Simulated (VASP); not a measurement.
# Hg (P6_3/mmc) in VASP: relaxation of cell and atoms with PBEsol

Aim: the relaxation of cell and atoms of Hg with PBEsol.

Program: VASP 6.6.1. These are calculated values, not measurements. Logs are shortened: lines on timing, memory, paths and dates and some standing lists are left out, and cuts for length are marked.

### 1 The cell of the first run

Symmetry: P6_3/mmc, No. 194, hexagonal system. The conventional cell has a = 2.776 Å, b = 2.776 Å, c = 5.289 Å, α = 90.00°, β = 90.00°, γ = 120.00°. Within 3.7 Å of Hg (site symmetry -6m2) lie 12 Hg at 2.78 to 3.09 Å.

### 2 Relaxation of cell and atoms, PBEsol

File INCAR:

```
PREC = Accurate
ENCUT = 550
EDIFF = 1E-7
ISMEAR = 0
SIGMA = 0.1
LREAL = False
LASPH = True
NELM = 120
ALGO = Normal
ISIF = 3
LWAVE = False
LCHARG = False
GGA = PS
IBRION = 2
NSW = 80
EDIFFG = -0.05
GGA_COMPAT = False
NELMIN = 4
```

File KPOINTS:

```
Automatic mesh
0
Gamma
  12 12 4
```

File POSCAR:

```
Hg
1.0
    2.7757455596      0.0000000000      0.0000000000
   -1.3878727798      2.4038661691      0.0000000000
    0.0000000000      0.0000000000      5.2892916390
Hg
2
Direct
    0.3333333333      0.6666666667      0.2500000000
    0.6666666667      0.3333333333      0.7500000000
```

Potentials or basis: VASP PAW PBE potentials, release 64 (Hg_sv_GW).

Started as:

```bash
$ cat potpaw_PBE.64/Hg_sv_GW/POTCAR > POTCAR
$ mpirun -np 1 vasp_std > vasp.out
```

OUTCAR:

```text
PREC = Accurate
   ENCUT = 550
   EDIFF = 1E-7
   ISMEAR = 0
   LREAL = False
   LASPH = True
   NELM = 120
   ISIF = 3
   GGA = PS
   IBRION = 2
   NSW = 80
   EDIFFG = -0.05
   NELMIN = 4

 ion  position               nearest neighbor table
   1  0.333  0.667  0.250-   2 3.09   2 3.09   2 3.09   2 3.09   2 3.09   2 3.09
   2  0.667  0.333  0.750-   1 3.09   1 3.09   1 3.09   1 3.09   1 3.09   1 3.09

  LATTYP: Found a hexagonal cell.
 ALAT       =     2.7757455596
 C/A-ratio  =     1.9055390797

  Lattice vectors:

 A1 = (   2.7757455596,   0.0000000000,   0.0000000000)
 A2 = (  -1.3878727798,   2.4038661691,   0.0000000000)
 A3 = (   0.0000000000,   0.0000000000,   5.2892916390)

Analysis of symmetry for initial positions (statically):
=====================================================================
 Subroutine PRICEL returns:
 Original cell was already a primitive cell.

 Routine SETGRP: Setting up the symmetry group for a
 hexagonal supercell.

 Subroutine GETGRP returns: Found 24 space group operations
 (whereof 12 operations were pure point group operations)
 out of a pool of 24 trial point group operations.

The static configuration has the point symmetry D_3d.
 The point group associated with its full space group is D_6h.

Analysis of symmetry for dynamics (positions and initial velocities):
=====================================================================
 Subroutine PRICEL returns:
 Original cell was already a primitive cell.

 Routine SETGRP: Setting up the symmetry group for a
 hexagonal supercell.

 Subroutine GETGRP returns: Found 24 space group operations
 (whereof 12 operations were pure point group operations)
 out of a pool of 24 trial point group operations.

The dynamic configuration has the point symmetry D_3d.
 The point group associated with its full space group is D_6h.

 Subroutine INISYM returns: Found 24 space group operations
 (whereof 12 operations are pure point group operations),
 and found     1 'primitive' translations

----------------------------------------------------------------------------------------

                                     Primitive cell

  volume of cell :      35.2929

  direct lattice vectors                    reciprocal lattice vectors
     2.775745560  0.000000000  0.000000000     0.360263568  0.207998268  0.000000000
    -1.387872780  2.403866169  0.000000000     0.000000000  0.415996536  0.000000000
     0.000000000  0.000000000  5.289291639     0.000000000  0.000000000  0.189061233

[... 37 lines left out ...]

 Following reciprocal coordinates:
            Coordinates               Weight
  0.000000  0.000000  0.000000      1.000000
  0.083333  0.000000  0.000000      6.000000
  0.166667  0.000000  0.000000      6.000000
  0.250000  0.000000  0.000000      6.000000
  0.333333  0.000000  0.000000      6.000000
  0.416667  0.000000  0.000000      6.000000
[... 16 lines left out ...]
  0.250000  0.000000  0.250000     12.000000
  0.333333  0.000000  0.250000     12.000000
 [... further k-points ...]
   k-points           NKPTS =     57   k-points in BZ     NKDIM =     57   number of bands    NBANDS=     24
   number of dos      NEDOS =    301   number of ions     NIONS =      2
   total plane-waves  NPLWV =  23040
   dimension x,y,z NGX =    24 NGY =   24 NGZ =   40
   dimension x,y,z NGXF=    48 NGYF=   48 NGZF=   80
   ions per type =               2
   NGX,Y,Z   is equivalent  to a cutoff of  14.37, 14.37, 12.57 a.u.
   NGXF,Y,Z  is equivalent  to a cutoff of  28.75, 28.75, 25.14 a.u.
 SYSTEM =  unknown system
   PREC   = accura    normal or accurate (medium, high low for compatibility)
   ISTART =      0    job   : 0-new  1-cont  2-samecut
   ICHARG =      2    charge: 1-file 2-atom 10-const
   ISPIN  =      1    spin polarized calculation?
   LNONCOLLINEAR =      F non collinear calculations
   LSORBIT =      F    spin-orbit coupling
   LASPH  =      T    aspherical Exc in radial PAW
   ENCUT  =  550.0 eV  40.42 Ry    6.36 a.u.   5.31  5.31 10.11*2*pi/ulx,y,z
   NELM   =    120;   NELMIN=  4; NELMDL= -5     # of ELM steps
   EDIFF  = 0.1E-06   stopping-criterion for ELM
   LREAL  =      F    real-space projection
   EDIFFG = -.5E-01   stopping-criterion for IOM
   NSW    =     80    number of steps for IOM
   IBRION =      2    ionic relax: 0-MD 1-quasi-New 2-CG
   NFREE  =      1    steps in history (QN), initial steepest desc. (CG)
   ISIF   =      3    stress and relaxation
   ISYM   =      2    0-nonsym 1-usesym 2-fastsym
   POTIM  = 0.5000    time-step for ionic-motion
   TEBEG  =    0.0;   TEEND  =   0.0 temperature during run
   PSTRESS=    0.0 pullay stress
   NELECT =      40.0000    total number of electrons
   NUPDOWN=      -1.0000    fix difference up-down
   EMIN   =  10.00;   EMAX   =-10.00  energy-range for DOS
   EFERMI =   0.00;   METHOD = LEGACY
   ISMEAR =     0;   SIGMA  =   0.10  broadening in eV -4-tet -1-fermi 0-gaus
   EFERMI_NEDOS =   21; number of points for ismear=-14 and -15
   IALGO  =     38    algorithm
   IMIX   =      4    mixing-type and parameters
     AMIX     =   0.40;   BMIX     =  1.00
     AMIX_MAG =   1.60;   BMIX_MAG =  1.00
  volume/ion in A,a.u.               =      17.65       119.08
  Fermi-wavevector in a.u.,A,eV,Ry     =   1.706864  3.225506 39.639022  2.913386
  Thomas-Fermi vector in A             =   2.785822
   LORBIT       =      0    0 simple, 1 ext, 2 COOP (PROOUT), +10 PAW based schemes
   GGA     = PS    functional components
   LHFCALC =     F    Hartree Fock is set to
   AEXX    =    0.0000 exact exchange contribution
   IVDW    =     0    specifies the selected vdW correction
   LEPSILON=     F    determine dielectric tensor
   LRPA    =     F    only Hartree local field effects (RPA)
 conjugate gradient relaxation of ions
 non-spin polarized calculation
 Gauss-broadening in eV      SIGMA  =   0.10
  energy-cutoff  :      550.00
  volume of cell :       35.29
 maximum number of plane-waves:      1049
 NGX is ok and might be reduce to    24
   NGX = 11   NGY = 11   NGZ = 21

--------------------------------------- Ionic step        1  -------------------------------------------

 number of electron      40.0000018 magnetization

 Free energy of the ion-electron system (eV)
  ---------------------------------------------------
  ext. energy  EPLUGINS =         0.00000000
  ---------------------------------------------------
  free energy    TOTEN  =        -0.31902421 eV

  energy without entropy =       -0.31603090  energy(sigma->0) =       -0.31752756

 E-fermi :  10.3857     XC(G=0): -13.3397

 val. band max:       10.3476476108   @ k =   0.3333   0.2500   0.0000
 cond. band min:      10.4511801864   @ k =   0.0833   0.0000   0.2500
 fundamental gap:      0.1035325756
 Fermi energy:        10.3856690254
[... 1520 lines left out ...]
--------------------------------------- Ionic step        7  -------------------------------------------

 number of electron      40.0000007 magnetization

 Free energy of the ion-electron system (eV)
  ---------------------------------------------------
  ext. energy  EPLUGINS =         0.00000000
  ---------------------------------------------------
  free energy    TOTEN  =        -1.02753539 eV

  energy without entropy =       -1.02418048  energy(sigma->0) =       -1.02585794

 E-fermi :   6.5899     XC(G=0): -11.9477

 val. band max:        6.5804765753   @ k =   0.4167   0.0833   0.2500
 cond. band min:       6.6453615738   @ k =   0.4167   0.0000   0.0000
 fundamental gap:      0.0648849985
 Fermi energy:         6.5899413928
[... 677 lines left out ...]
  FREE ENERGIE OF THE ION-ELECTRON SYSTEM (eV)
  ---------------------------------------------------
  free  energy   TOTEN  =        -1.0275353937 eV

  energy  without entropy=       -1.0241804820  energy(sigma->0) =       -1.02585794

 reached required accuracy - stopping structural energy minimisation
```

OSZICAR:

```text
N       E                     dE             d eps       ncg     rms          rms(c)
DAV:   1     0.962818649627E+03    0.96282E+03   -0.27519E+04  2880   0.258E+03
DAV:   2     0.962249314553E+02   -0.86659E+03   -0.84292E+03  2736   0.105E+03
DAV:   3     0.334649729678E+01   -0.92878E+02   -0.92002E+02  4152   0.323E+02
[... 76 lines left out ...]
DAV:   4    -0.102755162118E+01    0.74001E-03   -0.27791E-03  4368   0.725E-01    0.946E-02
DAV:   5    -0.102753455152E+01    0.17070E-04   -0.15348E-04  3712   0.169E-01    0.647E-02
DAV:   6    -0.102753551935E+01   -0.96782E-06   -0.23400E-05  4344   0.726E-02    0.729E-03
DAV:   7    -0.102753530395E+01    0.21539E-06   -0.13699E-06  3640   0.201E-02    0.243E-03
DAV:   8    -0.102753541619E+01   -0.11224E-06   -0.46340E-08  2000   0.371E-03    0.229E-04
DAV:   9    -0.102753539371E+01    0.22483E-07   -0.11686E-08  1656   0.231E-03
   7 F= -.10275354E+01 E0= -.10258579E+01  d E =-.276540E-02
```

CONTCAR:

```text
Hg
   1.00000000000000
     3.0446260460066683    0.0000000000000000    0.0000000000000000
    -1.5223130230033342    2.6367235009231784    0.0000000000000000
     0.0000000000000000    0.0000000000000000    5.4952021994845168
  Hg
     2
Direct
     0.3333333332999970    0.6666666667000030    0.2500000000000000
     0.6666666667000030    0.3333333332999970    0.7500000000000000

  0.00000000E+00  0.00000000E+00  0.00000000E+00
  0.00000000E+00  0.00000000E+00  0.00000000E+00
```

Wall time 2.1 min (1 thread of Intel Xeon 6975P-C (Granite Rapids), shared host); peak memory 0.2 GiB.

Results:

* Free energy: -1.0275 eV
* Relaxed volume: 22.06 Å³/atom
* Relaxed cell: a = 3.045 Å, b = 3.045 Å, c = 5.495 Å, α = 90.00°, β = 90.00°, γ = 120.00°
* Space group after relaxing (to 0.1 Å): P6_3/mmc (No. 194)
* Energy gained by relaxing: 354.3 meV/atom
* Ionic steps: 7
* Pressure after relaxing: 0.2 GPa
* Band gap on the k mesh: zero (bands 20 and 21 overlap by 2.68 eV)

Step by step:
| step | energy change (eV) | largest force (eV/Å) | pressure (GPa) | volume (Å³) |
| --- | --- | --- | --- | --- |
| 1 | 0.0000 | 0.0000 | 31.01 | 35.29 |
| 2 | -0.4605 | 0.0000 | -4.77 | 55.68 |
| 3 | -0.7054 | 0.0000 | -0.55 | 44.75 |
| 4 | -0.7058 | 0.0000 | -0.28 | 44.55 |
| 5 | -0.7057 | 0.0000 | 0.00 | 44.35 |
| 6 | -0.7077 | 0.0000 | 0.10 | 44.24 |
| 7 | -0.7085 | 0.0000 | 0.23 | 44.11 |

Final structure:
```yaml
crystal:
  lattice:
    - [3.04463, 0.00000, 0.00000]
    - [-1.52231, 2.63672, 0.00000]
    - [0.00000, 0.00000, 5.49520]
  atoms:
    - { symbol: Hg, position: [0.33333, 0.66667, 0.25000] }
    - { symbol: Hg, position: [0.66667, 0.33333, 0.75000] }
```

Levels at points of the mesh, in eV from the Fermi level:
| k point | band 18 | band 19 | band 20 | band 21 | band 22 | band 23 |
| --- | --- | --- | --- | --- | --- | --- |
| (0.00, 0.00, 0.00) | -5.97 | -5.97 | -2.52 | -2.40 | 11.62 | 13.19 |
| (0.50, 0.00, 0.00) | -5.61 | -2.05 | -1.82 | 2.21 | 2.42 | 3.86 |
| (0.00, 0.00, 0.50) | -6.18 | -6.18 | -6.18 | 5.04 | 5.04 | 13.43 |
| (0.50, 0.00, 0.50) | -5.63 | -1.20 | -1.20 | -0.20 | -0.20 | 8.75 |

Caveat: the volume moved by over 15 % at a fixed basis, so the end points are rough; the PAW data sets were made with another functional, which shifts forces and pressure a little; spin-orbit coupling is left out, which moves the levels of the heavy elements.

The gap in the log of VASP goes by the Fermi energy; the results here count the filled bands.